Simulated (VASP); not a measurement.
A run of VASP 6.6.1:

The input INCAR:

```
  PREC = Accurate
  ENCUT = 500
  EDIFF = 1E-6
  ISMEAR = 0
  SIGMA = 0.02
  LREAL = False
  LASPH = True
  NELM = 120
  ALGO = Normal
  ISIF = 2
  LWAVE = False
  LCHARG = False
  GGA = PE
  NBANDS = 16
  GGA_COMPAT = False
```

The input KPOINTS:

```
regular mesh
0
Gamma
  14 14 14
```

The input POSCAR:

```
ZnS
1.0
    0.0000000000      2.7020000000      2.7020000000
    2.7020000000      0.0000000000      2.7020000000
    2.7020000000      2.7020000000      0.0000000000
Zn S
1 1
Direct
    0.2500000000      0.2500000000      0.2500000000
    0.0000000000      0.0000000000      0.0000000000
```

Potentials or basis: VASP PAW PBE potentials, release 64 (Zn, S).

Command:

```bash
$ cat potpaw_PBE.64/Zn/POTCAR potpaw_PBE.64/S/POTCAR > POTCAR
$ mpirun -np 1 vasp_std > vasp.out
```

Hardware: 1 thread of Intel(R) Xeon(R) Processor (Emerald Rapids) (shared host).

Problem. How long does it take, and how much memory?

Solution. It took 37 s on 1 thread of Intel(R) Xeon(R) Processor (Emerald Rapids), with other jobs on the host, peak memory 0.19 GiB. Counts: scf iterations 12, k points 104.
